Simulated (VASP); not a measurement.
Input of a VASP 6.6.1 run:

File INCAR:

```
  PREC = Accurate
  ENCUT = 400
  EDIFF = 1E-6
  ISMEAR = 0
  SIGMA = 0.1
  LREAL = False
  LASPH = True
  NELM = 120
  ALGO = Normal
  ISIF = 2
  LWAVE = False
  LCHARG = False
  LDIPOL = True
  IDIPOL = 3
  DIPOL = 0.5 0.5 0.500
  GGA = PE
  NBANDS = 17
  GGA_COMPAT = False
  NELMDL = -8
```

Contents of KPOINTS:

```
regular mesh
0
Gamma
  6 6 1
```

File POSCAR:

```
Pd
1.0
    4.7043649400     -2.7160658700      0.0000000000
    0.0000000000      5.4321317500      0.0000000000
    0.0000000000      0.0000000000     14.0000000000
Pd
2
Direct
    0.6666666700      0.3333333300      0.5000000000
    0.3333333300      0.6666666700      0.5000000000
```

Potentials or basis: VASP PAW PBE potentials, release 64 (Pd).

The run is started by

```console
$ cat potpaw_PBE.64/Pd/POTCAR > POTCAR
$ mpirun -np 1 vasp_std > vasp.out
```

Task: Estimate the band gap on the k mesh.

Result: Zero (bands 10 and 11 overlap by 0.23 eV).

The PBE single point behind this (2 atoms in its input) took 34 s of wall time on one MPI rank of Intel Xeon Platinum 8375C (Ice Lake). The host was shared with other jobs, which can slow a run.
